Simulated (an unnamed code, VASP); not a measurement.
MgSe in VASP and in the unnamed code

```
CELL_PARAMETERS angstrom
0.00000 2.96893 2.96893
2.96893 0.00000 2.96893
2.96893 2.96893 0.00000
ATOMIC_POSITIONS crystal
Mg 0.00000 0.00000 0.00000
Se 0.25000 0.25000 0.25000
```

Alike in both runs: task single point; functional PBE; k mesh 8 × 8 × 8; occupations gaussian, width 0.02 eV; no spin polarisation.

```csv
,VASP,unnamed code
version,VASP 6.6.1,unnamed code
potentials or method,"VASP PAW PBE potentials, release 64 (Mg, Se), cutoff 600 eV","scalar-relativistic, plane waves, PAW"
valence electrons in the cell,8,26
```

VASP gave:

* gap on the k mesh at the Fermi level (eV): 2.66
* least direct gap on the mesh (eV): 2.66
* pressure (GPa): 1.3

**Question.** Which values does the unnamed code return?

**Answer.** gap on the k mesh at the Fermi level (eV): 2.67; least direct gap on the mesh (eV): 2.67; pressure (GPa): 1.4.

The functional is the same, so the differences come from potentials, cutoffs and numerics. VASP's potentials hold 8 valence electrons a cell and the unnamed code's 26, so a difference there can come from the potentials and not from the codes.

Time and hardware:

- unnamed code: 1.9 s of wall time on 1 thread of an Intel Xeon Platinum 8488C (Sapphire Rapids), started by `dft run input.yaml --threads 1 --pin off --max-ram 2560MiB --backend cpu --events-out ev --progress --plain --runs-dir out`.

Each time is that of a single run on a host shared with other jobs, which can slow it. A run may also have computed things that aren't shown. The unnamed code was a development build.
